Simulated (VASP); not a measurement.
Set up this calculation in VASP 6.6.1, as the native input.

| Property | Result |
| --- | --- |
| Task | relaxation of cell and atoms |
| Functional | PBE |
| Potentials or basis | VASP PAW PBE potentials, release 64 (C_h) |
| Cutoff | 1300 eV |
| k mesh | 3 × 3 × 8 |
| Occupations | gaussian, width 0.1 eV |
| Spin | no spin polarisation |
| Dipole correction | no |
| Further INCAR settings | ALGO = Normal; EDIFF = 1e-07; IBRION = 2; EDIFFG = -0.04; NSW = 90; ISIF = 3 |

The structure of C lies in POSCAR:

```
C
1.0
    5.8515511100      0.0000000000      0.0000000000
   -2.9257755500      5.0675919100      0.0000000000
    0.0000000000      0.0000000000      2.2163287200
C
12
Direct
    0.8502730400      0.5388260200      0.7830020200
    0.6885529800      0.5388260200      0.2169979800
    0.3114470200      0.8502730400      0.2169979800
    0.6885529800      0.1497269600      0.7830020200
    0.1497269600      0.6885529800      0.7830020200
    0.5388260200      0.6885529800      0.2169979800
    0.4611739800      0.1497269600      0.2169979800
    0.3114470200      0.4611739800      0.7830020200
    0.1497269600      0.4611739800      0.2169979800
    0.5388260200      0.8502730400      0.7830020200
    0.8502730400      0.3114470200      0.2169979800
    0.4611739800      0.3114470200      0.7830020200
```

The cell was generated, and may not be a known phase.

The input as run:

INCAR

```
ALGO = Normal
EDIFF = 1E-7
EDIFFG = -0.04
ENCUT = 1300
GGA = PE
GGA_COMPAT = F
IBRION = 2
ISIF = 3
ISMEAR = 0
LASPH = T
LCHARG = F
LREAL = F
LWAVE = F
NELM = 120
NELMIN = 4
NSW = 90
PREC = Accurate
SIGMA = 0.1
```

KPOINTS

```
k-points
0
Gamma
  3 3 8
```

Potentials or basis: VASP PAW PBE potentials, release 64 (C_h).

The run is started by

```sh
$ cat potpaw_PBE.64/C_h/POTCAR > POTCAR
$ mpirun -np 1 vasp_std > vasp.out
```

Results of the run:

The relaxed volume is 9.83 Å³/atom, the relaxed cell is a = 7.437 Å, b = 7.437 Å, c = 2.461 Å, α = 90.00°, β = 90.00°, γ = 120.00° and the space group after relaxing (to 0.1 Å) is P6_3/mcm (No. 193). The energy gained by relaxing is 2459.7 meV/atom, the ionic steps are 47 and the pressure after relaxing is 0.1 GPa. The largest force after relaxing is 0.035 eV/Å and the band gap on the k mesh is 0.44 eV.

Caveat: the volume moved by over 15 % at a fixed basis, so the end points are rough.

Run time: 50 min on 1 thread of Intel(R) Xeon(R) Platinum 8488C (Sapphire Rapids), with other jobs on the host, peak memory 0.45 GiB.
